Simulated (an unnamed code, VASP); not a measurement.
## Two plane-wave programs on Al2TeP3

INCAR

```
SYSTEM = Al2TeP3
  PREC = Accurate
  ENCUT = 600
  EDIFF = 1E-6
  ISMEAR = 0
  SIGMA = 0.1
  LREAL = .False.
  LASPH = .True.
  NELM = 60
  ALGO = Normal
  ISIF = 3
  LWAVE = .False.
  LCHARG = .False.
  GGA = PE
  IBRION = 2
  NSW = 100
  EDIFFG = -0.01
```

KPOINTS

```
regular mesh
0
Gamma
  6 6 10
  0 0 0
```

The input POSCAR:

```
Al2TeP3
1.0
    6.0352976400      0.0000000000      0.0000000000
   -3.0176488200      5.2267210700      0.0000000000
    0.0000000000      0.0000000000      3.5186575300
Al Te P
2 1 3
Direct
    0.3333333300      0.6666666700      0.0000000000
    0.6666666700      0.3333333300      0.0000000000
    0.0000000000      0.0000000000      0.0000000000
    0.5000000000      0.0000000000      0.5000000000
    0.5000000000      0.5000000000      0.5000000000
    0.0000000000      0.5000000000      0.5000000000
```

Input for the unnamed code:

```yaml
crystal:
  lattice:
    - [6.03529764, 0.0, 0.0]
    - [-3.01764882, 5.22672107, 0.0]
    - [0.0, 0.0, 3.51865753]
  atoms:
    - { symbol: Al, position: [0.33333333, 0.66666667, 0.0] }
    - { symbol: Al, position: [0.66666667, 0.33333333, 0.0] }
    - { symbol: Te, position: [0.0, 0.0, 0.0] }
    - { symbol: P, position: [0.5, 0.0, 0.5] }
    - { symbol: P, position: [0.5, 0.5, 0.5] }
    - { symbol: P, position: [0.0, 0.5, 0.5] }
basis:
  ecutwfc: 420
kpoints:
  mp_grid: { grid: [6, 6, 10] }
hamiltonian:
  xc: pbe
scf:
  occupations: { method: gaussian, width: 0.1 }
output:
  forces: true
  stress: true
  eigenvalues: true
  write_density: true
  write_potential: true
  elf: true
  volumetric_format: npy
relax:
  adjacent_minimum: "off"
  f_tol: 0.01
  max_steps: 80
  cell: { stress_tol: 0.05 }
```

Change from the starting cell: species swapped into the DyCo3B2 type (P6/mmm, No. 191).

Alike in both runs: task relaxation of cell and atoms; functional PBE; k mesh 6 × 6 × 10; occupations gaussian, width 0.1 eV; no spin polarisation.

```csv
,VASP,unnamed code
version,VASP 6.6.1,unnamed code
potentials or method,"VASP PAW PBE potentials, release 64 (Al, Te, P)","scalar-relativistic, plane waves, PAW"
plane-wave cutoff (eV),600,420
valence electrons in the cell,27,37
```

The unnamed code gave:

```
gap on the k mesh at the Fermi level, each at its own relaxed structure (eV)  : none
relaxed volume (Å³/atom)                                                      : 19.02
relaxed length of the cell vector where the two differ most in proportion (Å) : 6.102
```

Question: Which values does VASP return?

Answer: gap on the k mesh at the Fermi level, each at its own relaxed structure (eV): none; relaxed volume (Å³/atom): 19.00; relaxed length of the cell vector where the two differ most in proportion (Å): 6.100.

A gap of «none» marks a metal or a gap that the smearing closes. VASP's potentials hold 27 valence electrons a cell and the unnamed code's 37, so a difference there can come from the potentials and not from the codes.

Neither program's run includes spin-orbit coupling.

How long it took:

- unnamed code: 34 s of wall time on 1 thread of an Intel Xeon Platinum 8488C (Sapphire Rapids), started by `dft run input.yaml --threads 1 --pin off --max-ram 2048MiB --backend cpu --events-out ev --progress --plain --runs-dir out`.

Each time is that of a single run on a shared host, so it is rough. The unnamed code's time covers its whole relaxation, of 5 steps. The unnamed code was a development build. These times show the scale of the cost.
